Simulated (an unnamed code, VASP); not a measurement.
Y3NbO2 in VASP and in the unnamed code

```
Y Nb O
1.0
     3.91592    0.00000    0.00000
    -1.95796    3.39128    0.00000
     0.00000    0.00000    9.21314
Y Nb O
3 1 2
Direct
  0.33333 0.66667 0.77892
  0.66667 0.33333 0.22108
  0.00000 0.00000 0.50000
  0.00000 0.00000 0.00000
  0.00000 0.00000 0.75525
  0.00000 0.00000 0.24475
```

Alike in both runs: functional PBE; k mesh 6 × 6 × 4; occupations gaussian, width 0.1 eV; no spin polarisation.

The unnamed code relaxed the structure, and its values are those at the end. VASP's run is a single point on that final structure, the one shown.

|  | VASP | unnamed code |
| --- | --- | --- |
| version | VASP 6.6.1 | unnamed code |
| potentials or method | VASP PAW PBE potentials, release 64 (Y_sv, Nb_sv, O) | scalar-relativistic, plane waves, PAW |
| plane-wave cutoff (eV) | 520 | 420 |
| valence electrons in the cell | 58 | 58 |

|  | VASP | unnamed code | unnamed code less VASP |
| --- | --- | --- | --- |
| gap on the k mesh at the Fermi level (eV) | none | none | - |
| pressure (GPa) | 0.0 | 0.1 | +0.10 |

A gap of «none» marks a metal or a gap that the smearing closes. With one functional, cell and mesh, what is left measures potentials, basis and numerics.

Cost of the runs:

|  | VASP | unnamed code |
| --- | --- | --- |
| wall time | not given | 67 s |
| run on | 1 core | 1 thread |
| processor | Intel Xeon Platinum 8488C (Sapphire Rapids) | Intel Xeon 6975P-C (Granite Rapids) |
| launch command | `mpirun -np 1 vasp_std > vasp.out` | `dft run input.yaml --threads 1 --pin off --max-ram 2560MiB --backend cpu --events-out ev --progress --plain --runs-dir out` |

Each run was timed once on a shared host, so it is rough. The unnamed code's time covers its whole relaxation, of 18 steps. The unnamed code was a development build. These times show the scale of the cost.
